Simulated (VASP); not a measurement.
# Al (P6_3/mmc) in VASP: single point with PBEsol

Aim: the single point of Al with PBEsol.

All numbers are computed with VASP 6.6.1; they aren't measurements. Logs are shortened: lines on timing, memory, paths and dates and some standing lists are left out, and cuts for length are marked.

**1. The cell of the first run**

It takes space group P6_3/mmc (No. 194, hexagonal). The conventional cell has a = 2.848 Å, b = 2.848 Å, c = 9.253 Å, α = 90.00°, β = 90.00°, γ = 120.00°. Within 3.7 Å of Al (site symmetry -3m) lie 12 Al at 2.84 to 2.85 Å. Within 3.7 Å of Al (site symmetry -6m2) lie 12 Al at 2.84 to 2.85 Å.

This isn't the form of Al at room conditions, which is fcc.

**2. Single point, PBEsol**

File INCAR:

```
SYSTEM = Al
PREC = Accurate
ENCUT = 500
EDIFF = 1E-6
ISMEAR = 1
SIGMA = 0.1
LREAL = .FALSE.
LASPH = .TRUE.
NELM = 120
ALGO = Normal
ISIF = 2
LWAVE = .FALSE.
LCHARG = .FALSE.
GGA = PS
NBANDS = 14
GGA_COMPAT = .FALSE.
```

File KPOINTS:

```
Automatic mesh
0
G
  17 17 5
  0 0 0
```

File POSCAR:

```
Al
1.0
    2.8475887148      0.0000000000      0.0000000000
   -1.4237943574      2.4660841666      0.0000000000
    0.0000000000      0.0000000000      9.2526415097
Al
4
Direct
    0.0000000000      0.0000000000      0.0000000000
    0.3333333333      0.6666666667      0.2500000000
    0.0000000000      0.0000000000      0.5000000000
    0.6666666667      0.3333333333      0.7500000000
```

Potentials or basis: VASP PAW PBE potentials, release 64 (Al).

Started as:

```console
$ cat potpaw_PBE.64/Al/POTCAR > POTCAR
$ mpirun -np 1 vasp_std > vasp.out
```

OUTCAR:

```text
SYSTEM = Al
   PREC = Accurate
   ENCUT = 500
   EDIFF = 1E-6
   ISMEAR = 1
   LREAL = .FALSE.
   LASPH = .TRUE.
   NELM = 120
   ISIF = 2
   GGA = PS

 ion  position               nearest neighbor table
   1  0.000  0.000  0.000-   2 2.84   4 2.84   4 2.84   2 2.84   4 2.84   2 2.84
   2  0.333  0.667  0.250-   1 2.84   3 2.84   1 2.84   3 2.84   1 2.84   3 2.84
   3  0.000  0.000  0.500-   2 2.84   4 2.84   4 2.84   2 2.84   4 2.84   2 2.84
   4  0.667  0.333  0.750-   1 2.84   3 2.84   1 2.84   3 2.84   1 2.84   3 2.84

  LATTYP: Found a hexagonal cell.
 ALAT       =     2.8475887148
 C/A-ratio  =     3.2492899911

  Lattice vectors:

 A1 = (   2.8475887148,   0.0000000000,   0.0000000000)
 A2 = (  -1.4237943574,   2.4660841666,   0.0000000000)
 A3 = (   0.0000000000,   0.0000000000,   9.2526415097)

Analysis of symmetry for initial positions (statically):
=====================================================================
 Subroutine PRICEL returns:
 Original cell was already a primitive cell.

 Routine SETGRP: Setting up the symmetry group for a
 hexagonal supercell.

 Subroutine GETGRP returns: Found 24 space group operations
 (whereof 12 operations were pure point group operations)
 out of a pool of 24 trial point group operations.

The static configuration has the point symmetry D_3d.
 The point group associated with its full space group is D_6h.

Analysis of symmetry for dynamics (positions and initial velocities):
=====================================================================
 Subroutine PRICEL returns:
 Original cell was already a primitive cell.

 Routine SETGRP: Setting up the symmetry group for a
 hexagonal supercell.

 Subroutine GETGRP returns: Found 24 space group operations
 (whereof 12 operations were pure point group operations)
 out of a pool of 24 trial point group operations.

The dynamic configuration has the point symmetry D_3d.
 The point group associated with its full space group is D_6h.

 Subroutine INISYM returns: Found 24 space group operations
 (whereof 12 operations are pure point group operations),
 and found     1 'primitive' translations

----------------------------------------------------------------------------------------

                                     Primitive cell

  volume of cell :      64.9757

  direct lattice vectors                    reciprocal lattice vectors
     2.847588715  0.000000000  0.000000000     0.351174309  0.202750582  0.000000000
    -1.423794357  2.466084167  0.000000000     0.000000000  0.405501164  0.000000000
     0.000000000  0.000000000  9.252641510     0.000000000  0.000000000  0.108077245

[... 98 lines left out ...]
   NELECT =      12.0000    total number of electrons
   NUPDOWN=      -1.0000    fix difference up-down
   EMIN   =  10.00;   EMAX   =-10.00  energy-range for DOS
   EFERMI =   0.00;   METHOD = LEGACY
   ISMEAR =     1;   SIGMA  =   0.10  broadening in eV -4-tet -1-fermi 0-gaus
   EFERMI_NEDOS =   21; number of points for ismear=-14 and -15
   IALGO  =     38    algorithm
   IMIX   =      4    mixing-type and parameters
     AMIX     =   0.40;   BMIX     =  1.00
     AMIX_MAG =   1.60;   BMIX_MAG =  1.00
  volume/ion in A,a.u.               =      16.24       109.62
  Fermi-wavevector in a.u.,A,eV,Ry     =   0.932291  1.761775 11.825735  0.869167
  Thomas-Fermi vector in A             =   2.058874
   LORBIT       =      0    0 simple, 1 ext, 2 COOP (PROOUT), +10 PAW based schemes
   GGA     = PS    functional components
   LHFCALC =     F    Hartree Fock is set to
   AEXX    =    0.0000 exact exchange contribution
   IVDW    =     0    specifies the selected vdW correction
   LEPSILON=     F    determine dielectric tensor
   LRPA    =     F    only Hartree local field effects (RPA)
 non-spin polarized calculation
 Methfessel and Paxton  Order N= 1 SIGMA  =   0.10
  energy-cutoff  :      500.00
  volume of cell :       64.98
 maximum number of plane-waves:      1667
 NGX is ok and might be reduce to    24

 number of electron      12.0000000 magnetization

 Free energy of the ion-electron system (eV)
  ---------------------------------------------------
  ext. energy  EPLUGINS =         0.00000000
  ---------------------------------------------------
  free energy    TOTEN  =       -16.31766807 eV

  energy without entropy =      -16.31818072  energy(sigma->0) =      -16.31783895

 E-fermi :   8.1373     XC(G=0): -10.3146

 val. band max:        8.1292795429   @ k =   0.0000   0.0000   0.4000
 cond. band min:       8.1462057690   @ k =   0.2941   0.0588   0.4000
 fundamental gap:      0.0169262260
 Fermi energy:         8.1372937384

 k-point     1 :       0.0000    0.0000    0.0000
  band No.  band energies     occupation
      1      -3.1259      2.00000
      2      -1.4088      2.00000
      3      -1.4067      2.00000
      4       3.4857      2.00000
      5       3.7783      2.00000
      6      11.6707      0.00000
      7      11.6836      0.00000
      8      18.7987      0.00000
      9      18.7987      0.00000
     10      18.9848      0.00000
     11      18.9848      0.00000
     12      19.9667      0.00000
     13      19.9696      0.00000
     14      20.1542      0.00000
[... 377 lines left out ...]
      1      -0.8715      2.00000
      2       0.8180      2.00000
      3       0.8183      2.00000
      4       5.5807      2.00000
      5       5.9072      2.00000
      6       9.9649     -0.00000
      7      10.1869      0.00000
      8      11.2975      0.00000
      9      11.3493      0.00000
     10      11.7357      0.00000
     11      12.1767      0.00000
     12      13.9128      0.00000
     13      14.1916      0.00000
     14      16.0039      0.00000

 [... further k-points ...]
[... 5 lines left out ...]
  --------------------------------------------------------------------------------------
  -------------------------------------------------------------------------------------
  Total       -0.0726948     -0.0726948      0.1916668      0.0000000     -0.0000000      0.0000000
  in kB       -1.7925162     -1.7925162      4.7261394      0.0000000     -0.0000000      0.0000000
  external PRESSURE =       0.3803690 kB  Pullay stress =       0.0000000 kB

 VOLUME and BASIS-vectors are now :
 -----------------------------------------------------------------------------
  energy-cutoff  :      500.00
  volume of cell :       64.98
      direct lattice vectors                 reciprocal lattice vectors
     2.847588715  0.000000000  0.000000000     0.351174309  0.202750582  0.000000000
    -1.423794357  2.466084167  0.000000000     0.000000000  0.405501164  0.000000000
     0.000000000  0.000000000  9.252641510     0.000000000  0.000000000  0.108077245

 POSITION                                       TOTAL-FORCE (eV/Angst)
 -----------------------------------------------------------------------------------
      0.00000      0.00000      0.00000         0.000000      0.000000      0.000000
     -0.00000      1.64406      2.31316         0.000000     -0.000000     -0.000000
      0.00000      0.00000      4.62632         0.000000      0.000000      0.000000
      1.42379      0.82203      6.93948        -0.000000      0.000000      0.000000
 -----------------------------------------------------------------------------------
    total drift:                               -0.000000      0.000000      0.000000

  FREE ENERGIE OF THE ION-ELECTRON SYSTEM (eV)
  ---------------------------------------------------
  free  energy   TOTEN  =       -16.3176680673 eV

  energy  without entropy=      -16.3181807233  energy(sigma->0) =      -16.31783895
```

stdout:

```text
POSCAR found type information on POSCAR Al
 POSCAR found :  1 types and       4 ions
 scaLAPACK will be used
 -----------------------------------------------------------------------------
|                                                                             |
|                                                                             |
|     You enforced a specific xc type in the INCAR file but a different       |
|     I HOPE YOU KNOW WHAT YOU ARE DOING!                                     |
|                                                                             |
 -----------------------------------------------------------------------------

 LDA part: xc-table for (Slater+PW92), standard interpolation
 POSCAR, INCAR and KPOINTS ok, starting setup
 FFT: planning ... GRIDC
 FFT: planning ... GRID_SOFT
 FFT: planning ... GRID
 WAVECAR not read
 entering main loop
```

Run time: 42 s. Hardware: 1 thread of Intel Xeon 8481C, shared host; peak memory 0.21 GiB.

What came out:

* Free energy: -16.3177 eV
* Pressure: 0.0 GPa
* Band gap on the k mesh: zero (bands 6 and 7 overlap by 5.72 eV)

Caveat: the PAW data sets were made with another functional, which shifts forces and pressure a little.
